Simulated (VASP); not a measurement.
Input of a VASP 6.6.1 run:

File INCAR:

```
SYSTEM = Pt2Cl
ALGO     = Normal         ! electronic algorithm
EDIFF    = 1E-6           ! SCF threshold, eV
ENCUT    = 500            ! plane-wave cutoff, eV
GGA      = PE             ! functional
GGA_COMPAT= .FALSE.      
ISIF     = 2              ! what is computed and relaxed
ISMEAR   = 0              ! smearing method
LASPH    = .TRUE.         ! aspherical terms in the spheres
LCHARG   = .FALSE.        ! write CHGCAR
LREAL    = .FALSE.        ! projectors in reciprocal space
LWAVE    = .FALSE.        ! write WAVECAR
NBANDS   = 20             ! bands
NELM     = 120            ! most SCF steps
PREC     = Accurate       ! precision mode
SIGMA    = 0.1            ! smearing width, eV
```

KPOINTS

```
k-points
0
G
  6 6 6
  0 0 0
```

Contents of POSCAR:

```
Pt2Cl
1.0
    1.4168719634      0.8180314095      7.1418327085
   -1.4168719634      0.8180314095      7.1418327085
    0.0000000000     -1.6360628189      7.1418327085
Pt Cl
2 1
Direct
    0.2273242045      0.2273242045      0.2273242045
    0.0021730986      0.0021730986      0.0021730986
    0.1147605419      0.1147605419      0.1147605419
```

Potentials or basis: VASP PAW PBE potentials, release 64 (Pt, Cl).

Run with:

```bash
$ cat potpaw_PBE.64/Pt/POTCAR potpaw_PBE.64/Cl/POTCAR > POTCAR
$ mpirun -np 1 vasp_std > vasp.out
```

(1) Predict the largest force.

(2) Estimate the band gap on the k mesh.

(3) What does it give for the pressure?

Results:

(1) 0.017 eV/Å.

(2) zero (an odd number of electrons rules out a gap without spin polarisation).

(3) -0.3 GPa.

Caveat: the k points lie up to 0.43 Å⁻¹ apart, too coarse for converged energies and pressures of a metal; spin-orbit coupling is left out, which moves the levels of the heavy elements.

Run time: the PBE single point behind this (3 atoms in its input) took 4.1 min of wall time on one MPI rank of Intel Xeon (Emerald Rapids). The host was shared, so the time is rough.
